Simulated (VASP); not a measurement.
# GaN (F-43m) in VASP: further runs

GaN is run at these levels: r2SCAN; tasks: single point.

Program: VASP 6.6.1. These are calculated values, not measurements. Logs are shortened: lines on timing, memory, paths and dates and some standing lists are left out, and cuts for length are marked.

### Step 1. The cell of the first run

The structure is cubic, space group F-43m (No. 216). The conventional cell has a = 4.586 Å, b = 4.586 Å, c = 4.586 Å, α = 90.00°, β = 90.00°, γ = 90.00°. Within 2.6 Å of Ga (site symmetry -43m) lie 4 N at 1.99 Å. Within 2.6 Å of N (site symmetry -43m) lie 4 Ga at 1.99 Å.

### Step 2. Single point, r2SCAN (12.06 Å³/atom)

Input file POSCAR:

```
GaN
1.0
    0.0000000000      2.2930447630      2.2930447630
    2.2930447630      0.0000000000      2.2930447630
    2.2930447630      2.2930447630      0.0000000000
Ga N
1 1
Direct
    0.0000000000      0.0000000000      0.0000000000
    0.7500000000      0.7500000000      0.7500000000
```

Input file INCAR.step1:

```
PREC = Accurate
ENCUT = 1460
ISMEAR = 0
SIGMA = 0.02
LREAL = False
LASPH = True
NELM = 120
NBANDS = 16
GGA = PE
ALGO = Normal
EDIFF = 1E-5
LWAVE = True
LCHARG = False
GGA_COMPAT = False
```

Input file INCAR.step2:

```
PREC = Accurate
ENCUT = 1460
EDIFF = 1E-6
ISMEAR = 0
SIGMA = 0.02
LREAL = False
LASPH = True
NELM = 120
ALGO = Normal
ISIF = 2
LWAVE = False
LCHARG = False
METAGGA = R2SCAN
LMIXTAU = True
NBANDS = 16
ISTART = 1
GGA_COMPAT = False
```

Input file KPOINTS:

```
regular mesh
0
Gamma
  10 10 10
```

Potentials or basis: VASP PAW PBE potentials, release 64 (Ga_d, N_h).

On the command line:

```sh
cat potpaw_PBE.64/Ga_d/POTCAR potpaw_PBE.64/N_h/POTCAR > POTCAR
cp INCAR.step1 INCAR
mpirun -np 1 vasp_std > vasp.out
cp INCAR.step2 INCAR
mpirun -np 1 vasp_std > vasp.out
```

OUTCAR:

```text
PREC = Accurate
   ENCUT = 1460
   EDIFF = 1E-6
   ISMEAR = 0
   LREAL = False
   LASPH = True
   NELM = 120
   ISIF = 2
   METAGGA = R2SCAN
   ISTART = 1

 ion  position               nearest neighbor table
   1  0.000  0.000  0.000-   2 1.99   2 1.99   2 1.99   2 1.99
   2  0.750  0.750  0.750-   1 1.99   1 1.99   1 1.99   1 1.99

  LATTYP: Found a face centered cubic cell.
 ALAT       =     4.5860895260

  Lattice vectors:

 A1 = (   0.0000000000,   2.2930447630,   2.2930447630)
 A2 = (   2.2930447630,   0.0000000000,   2.2930447630)
 A3 = (   2.2930447630,   2.2930447630,   0.0000000000)

Analysis of symmetry for initial positions (statically):
=====================================================================
 Subroutine PRICEL returns:
 Original cell was already a primitive cell.

 Routine SETGRP: Setting up the symmetry group for a
 face centered cubic supercell.

 Subroutine GETGRP returns: Found 24 space group operations
 (whereof 24 operations were pure point group operations)
 out of a pool of 48 trial point group operations.

The static configuration has the point symmetry T_d .

Analysis of symmetry for dynamics (positions and initial velocities):
=====================================================================
 Subroutine PRICEL returns:
 Original cell was already a primitive cell.

 Routine SETGRP: Setting up the symmetry group for a
 face centered cubic supercell.

 Subroutine GETGRP returns: Found 24 space group operations
 (whereof 24 operations were pure point group operations)
 out of a pool of 48 trial point group operations.

The dynamic configuration has the point symmetry T_d .

 Subroutine INISYM returns: Found 24 space group operations
 (whereof 24 operations are pure point group operations),
 and found     1 'primitive' translations

----------------------------------------------------------------------------------------

                                     Primitive cell

  volume of cell :      24.1139

  direct lattice vectors                    reciprocal lattice vectors
     0.000000000  2.293044763  2.293044763    -0.218050693  0.218050693  0.218050693
     2.293044763  0.000000000  2.293044763     0.218050693 -0.218050693  0.218050693
     2.293044763  2.293044763  0.000000000     0.218050693  0.218050693 -0.218050693

  length of vectors
     3.242855003  3.242855003  3.242855003     0.377674879  0.377674879  0.377674879

  position of ions in fractional coordinates (direct lattice)
     0.000000000  0.000000000  0.000000000
     0.750000000  0.750000000  0.750000000

  ion indices of the primitive-cell ions
   primitive index   ion index
                 1           1
                 2           2

----------------------------------------------------------------------------------------

 KPOINTS: regular mesh

Automatic generation of k-mesh.
 Grid dimensions read from file:
 generate k-points for:   10   10   10

 Generating k-lattice:

  Cartesian coordinates                     Fractional coordinates (reciprocal lattice)
    -0.021805069  0.021805069  0.021805069     0.100000000  0.000000000  0.000000000
     0.021805069 -0.021805069  0.021805069     0.000000000  0.100000000  0.000000000
     0.021805069  0.021805069 -0.021805069     0.000000000  0.000000000  0.100000000

  Length of vectors
     0.037767488  0.037767488  0.037767488

  Shift w.r.t. Gamma in fractional coordinates (k-lattice)
     0.000000000  0.000000000  0.000000000

 Subroutine IBZKPT returns following result:
 ===========================================

 Found     47 irreducible k-points:

 Following reciprocal coordinates:
            Coordinates               Weight
  0.000000  0.000000  0.000000      1.000000
  0.100000  0.000000  0.000000      8.000000
  0.200000  0.000000  0.000000      8.000000
  0.300000  0.000000  0.000000      8.000000
  0.400000  0.000000  0.000000      8.000000
  0.500000  0.000000  0.000000      4.000000
[... 16 lines left out ...]
  0.300000  0.300000  0.000000      6.000000
  0.400000  0.300000  0.000000     24.000000
 [... further k-points ...]
   k-points           NKPTS =     47   k-points in BZ     NKDIM =     47   number of bands    NBANDS=     16
   number of dos      NEDOS =    301   number of ions     NIONS =      2
   total plane-waves  NPLWV =  64000
   dimension x,y,z NGX =    40 NGY =   40 NGZ =   40
   dimension x,y,z NGXF=    80 NGYF=   80 NGZF=   80
   ions per type =               1   1
   NGX,Y,Z   is equivalent  to a cutoff of  20.51, 20.51, 20.51 a.u.
   NGXF,Y,Z  is equivalent  to a cutoff of  41.01, 41.01, 41.01 a.u.
 SYSTEM =  unknown system
   PREC   = accura    normal or accurate (medium, high low for compatibility)
   ISTART =      1    job   : 0-new  1-cont  2-samecut
   ICHARG =      0    charge: 1-file 2-atom 10-const
   ISPIN  =      1    spin polarized calculation?
   LNONCOLLINEAR =      F non collinear calculations
   LSORBIT =      F    spin-orbit coupling
   LASPH  =      T    aspherical Exc in radial PAW
   ENCUT  = 1460.0 eV 107.31 Ry   10.36 a.u.  10.10 10.10 10.10*2*pi/ulx,y,z
   NELM   =    120;   NELMIN=  2; NELMDL=  0     # of ELM steps
   EDIFF  = 0.1E-05   stopping-criterion for ELM
   LREAL  =      F    real-space projection
   EDIFFG = 0.1E-04   stopping-criterion for IOM
   NSW    =      0    number of steps for IOM
   IBRION =     -1    ionic relax: 0-MD 1-quasi-New 2-CG
   NFREE  =      0    steps in history (QN), initial steepest desc. (CG)
   ISIF   =      2    stress and relaxation
   ISYM   =      2    0-nonsym 1-usesym 2-fastsym
   POTIM  = 0.5000    time-step for ionic-motion
   TEBEG  =    0.0;   TEEND  =   0.0 temperature during run
   PSTRESS=    0.0 pullay stress
   NELECT =      18.0000    total number of electrons
   NUPDOWN=      -1.0000    fix difference up-down
   EMIN   =  10.00;   EMAX   =-10.00  energy-range for DOS
   EFERMI =   0.00;   METHOD = LEGACY
   ISMEAR =     0;   SIGMA  =   0.02  broadening in eV -4-tet -1-fermi 0-gaus
   EFERMI_NEDOS =   21; number of points for ismear=-14 and -15
   IALGO  =     38    algorithm
   IMIX   =      4    mixing-type and parameters
     AMIX     =   0.40;   BMIX     =  1.00
     AMIX_MAG =   1.60;   BMIX_MAG =  1.00
  volume/ion in A,a.u.               =      12.06        81.36
  Fermi-wavevector in a.u.,A,eV,Ry     =   1.485057  2.806351 30.006213  2.205394
  Thomas-Fermi vector in A             =   2.598516
   LORBIT       =      0    0 simple, 1 ext, 2 COOP (PROOUT), +10 PAW based schemes
   METAGGA = R2SCAN    functional components
   LHFCALC =     F    Hartree Fock is set to
   AEXX    =    0.0000 exact exchange contribution
   IVDW    =     0    specifies the selected vdW correction
   LEPSILON=     F    determine dielectric tensor
   LRPA    =     F    only Hartree local field effects (RPA)
 non-spin polarized calculation
 Gauss-broadening in eV      SIGMA  =   0.02
  energy-cutoff  :     1460.00
  volume of cell :       24.11
 maximum number of plane-waves:      3119
   NGX = 21   NGY = 21   NGZ = 21

 number of electron      18.0000001 magnetization

 Free energy of the ion-electron system (eV)
  ---------------------------------------------------
  ext. energy  EPLUGINS =         0.00000000
  ---------------------------------------------------
  free energy    TOTEN  =       -21.86353349 eV

  energy without entropy =      -21.86353349  energy(sigma->0) =      -21.86353349

 E-fermi :   4.8416     XC(G=0): -12.3221

 val. band max:        4.7455913507   @ k =   0.0000   0.0000   0.0000
 cond. band min:       6.5168841364   @ k =   0.0000   0.0000   0.0000
 fundamental gap:      1.7712927857
 Fermi energy:         4.8416035684

 k-point     1 :       0.0000    0.0000    0.0000
  band No.  band energies     occupation
      1     -11.5508      2.00000
      2      -9.0585      2.00000
      3      -9.0585      2.00000
      4      -9.0585      2.00000
      5      -8.7601      2.00000
      6      -8.7601      2.00000
[... 8 lines left out ...]
     15      24.0570      0.00000
     16      24.0571      0.00000

 k-point     2 :       0.1000    0.0000    0.0000
  band No.  band energies     occupation
      1     -11.4521      2.00000
      2      -9.0463      2.00000
      3      -9.0463      2.00000
      4      -9.0149      2.00000
      5      -8.7610      2.00000
      6      -8.7610      2.00000
[... 8 lines left out ...]
     15      22.6828      0.00000
     16      22.6971      0.00000

 k-point     3 :       0.2000    0.0000    0.0000
  band No.  band energies     occupation
      1     -11.2050      2.00000
      2      -9.0177      2.00000
      3      -9.0177      2.00000
      4      -8.8455      2.00000
      5      -8.7598      2.00000
      6      -8.7598      2.00000
[... 8 lines left out ...]
     15      21.9119      0.00000
     16      21.9120      0.00000

 k-point     4 :       0.3000    0.0000    0.0000
  band No.  band energies     occupation
      1     -10.9418      2.00000
      2      -8.9912      2.00000
      3      -8.9912      2.00000
      4      -8.7487      2.00000
      5      -8.7487      2.00000
      6      -8.4687      2.00000
[... 8 lines left out ...]
     15      22.3962      0.00000
     16      22.3962      0.00000

 k-point     5 :       0.4000    0.0000    0.0000
  band No.  band energies     occupation
      1     -10.7790      2.00000
      2      -8.9783      2.00000
      3      -8.9783      2.00000
      4      -8.7304      2.00000
      5      -8.7304      2.00000
      6      -7.9348      2.00000
[... 8 lines left out ...]
     15      23.8037      0.00000
     16      23.8037      0.00000

 k-point     6 :       0.5000    0.0000    0.0000
  band No.  band energies     occupation
      1     -10.7298      2.00000
      2      -8.9755      2.00000
      3      -8.9755      2.00000
      4      -8.7212      2.00000
      5      -8.7212      2.00000
      6      -7.6389      2.00000
[... 8 lines left out ...]
     15      24.8259      0.00000
     16      24.8259      0.00000

 k-point     7 :       0.1000    0.1000    0.0000
  band No.  band energies     occupation
      1     -11.4196      2.00000
      2      -9.0353      2.00000
      3      -9.0353      2.00000
      4      -9.0148      2.00000
      5      -8.7685      2.00000
      6      -8.7536      2.00000
[... 8 lines left out ...]
     15      23.9665      0.00000
     16      24.7437      0.00000

 k-point     8 :       0.2000    0.1000    0.0000
  band No.  band energies     occupation
      1     -11.2236      2.00000
      2      -9.0155      2.00000
      3      -9.0058      2.00000
      4      -8.8994      2.00000
      5      -8.7642      2.00000
      6      -8.7471      2.00000
[... 8 lines left out ...]
     15      23.7297      0.00000
     16      23.8301      0.00000

 k-point     9 :       0.3000    0.1000    0.0000
  band No.  band energies     occupation
      1     -10.9705      2.00000
      2      -8.9921      2.00000
      3      -8.9760      2.00000
      4      -8.7962      2.00000
      5      -8.7365      2.00000
      6      -8.5465      2.00000
[... 8 lines left out ...]
     15      22.8913      0.00000
     16      23.8041      0.00000
[... 172 lines left out ...]
 k-point    19 :       0.5000    0.2000    0.0000
  band No.  band energies     occupation
      1     -10.6624      2.00000
      2      -8.9562      2.00000
      3      -8.9079      2.00000
      4      -8.7951      2.00000
      5      -8.7170      2.00000
      6      -7.5321      2.00000
[... 8 lines left out ...]
     15      25.3447      0.00000
     16      25.7604      0.00000

 k-point    20 :      -0.4000    0.2000    0.0000
  band No.  band energies     occupation
      1     -10.6550      2.00000
      2      -8.9609      2.00000
      3      -8.9136      2.00000
      4      -8.7687      2.00000
      5      -8.7376      2.00000
      6      -7.4297      2.00000
[... 8 lines left out ...]
     15      23.7772      0.00000
     16      25.3411      0.00000

 k-point    21 :      -0.3000    0.2000    0.0000
  band No.  band energies     occupation
      1     -10.7180      2.00000
      2      -8.9640      2.00000
      3      -8.9316      2.00000
      4      -8.7653      2.00000
      5      -8.7602      2.00000
      6      -7.8159      2.00000
[... 8 lines left out ...]
     15      22.4224      0.00000
     16      25.6736      0.00000

 k-point    22 :      -0.2000    0.2000    0.0000
  band No.  band energies     occupation
      1     -10.8612      2.00000
      2      -8.9731      2.00000
      3      -8.9655      2.00000
      4      -8.7781      2.00000
      5      -8.7653      2.00000
      6      -8.3136      2.00000
[... 8 lines left out ...]
     15      22.5076      0.00000
     16      25.6306      0.00000

 k-point    23 :       0.3000    0.3000    0.0000
  band No.  band energies     occupation
      1     -10.7832      2.00000
      2      -8.8979      2.00000
      3      -8.8893      2.00000
      4      -8.8893      2.00000
      5      -8.7154      2.00000
      6      -8.2920      2.00000
[... 8 lines left out ...]
     15      27.0519      0.00000
     16      27.3603      0.00000

 k-point    24 :       0.4000    0.3000    0.0000
  band No.  band energies     occupation
      1     -10.6740      2.00000
      2      -8.9185      2.00000
      3      -8.8579      2.00000
      4      -8.8541      2.00000
      5      -8.7069      2.00000
      6      -7.8870      2.00000
[... 8 lines left out ...]
     15      27.2201      0.00000
     16      27.4799      0.00000

 [... further k-points ...]
[... 5 lines left out ...]
  --------------------------------------------------------------------------------------
  -------------------------------------------------------------------------------------
  Total       -1.3783714     -1.3783714     -1.3783714      0.0000000      0.0000000     -0.0000000
  in kB      -91.5818137    -91.5818137    -91.5818137      0.0000000      0.0000000     -0.0000000
  external PRESSURE =     -91.5818137 kB  Pullay stress =       0.0000000 kB

 VOLUME and BASIS-vectors are now :
 -----------------------------------------------------------------------------
  energy-cutoff  :     1460.00
  volume of cell :       24.11
      direct lattice vectors                 reciprocal lattice vectors
     0.000000000  2.293044763  2.293044763    -0.218050693  0.218050693  0.218050693
     2.293044763  0.000000000  2.293044763     0.218050693 -0.218050693  0.218050693
     2.293044763  2.293044763  0.000000000     0.218050693  0.218050693 -0.218050693

 POSITION                                       TOTAL-FORCE (eV/Angst)
 -----------------------------------------------------------------------------------
      0.00000      0.00000      0.00000        -0.000000     -0.000000     -0.000000
      3.43957      3.43957      3.43957         0.000000      0.000000      0.000000
 -----------------------------------------------------------------------------------
    total drift:                                0.000000      0.000000      0.000000

  FREE ENERGIE OF THE ION-ELECTRON SYSTEM (eV)
  ---------------------------------------------------
  free  energy   TOTEN  =       -21.8635334907 eV

  energy  without entropy=      -21.8635334907  energy(sigma->0) =      -21.86353349
```

Run time: 4.1 min. Hardware: 1 thread of Intel Xeon Platinum 8259CL at 2.50GHz (Skylake/Cascade Lake), shared host; peak memory 0.32 GiB.

What came out:

| Item | Value |
| --- | --- |
| Free energy | -21.8635 eV |
| Pressure | -9.2 GPa |
| Band gap on the k mesh | 1.77 eV |

Levels at points of the mesh, in eV from the valence-band top:
| k point | band 6 | band 7 | band 8 | band 9 | band 10 | band 11 | band 12 | band 13 |
| --- | --- | --- | --- | --- | --- | --- | --- | --- |
| (0.00, 0.00, 0.00) | -13.51 | 0.00 | 0.00 | 0.00 | 1.77 | 10.67 | 10.67 | 10.67 |
| (0.50, 0.00, 0.00) | -12.38 | -6.82 | -0.93 | -0.93 | 4.79 | 9.16 | 10.72 | 10.72 |
| (0.50, 0.50, 0.00) | -12.00 | -6.00 | -2.60 | -2.60 | 3.75 | 6.92 | 12.18 | 14.37 |

Caveat: the cell stands under tension; the PAW data sets were made with another functional, which shifts forces and pressure a little.

(Continued in part 2 of 2.)
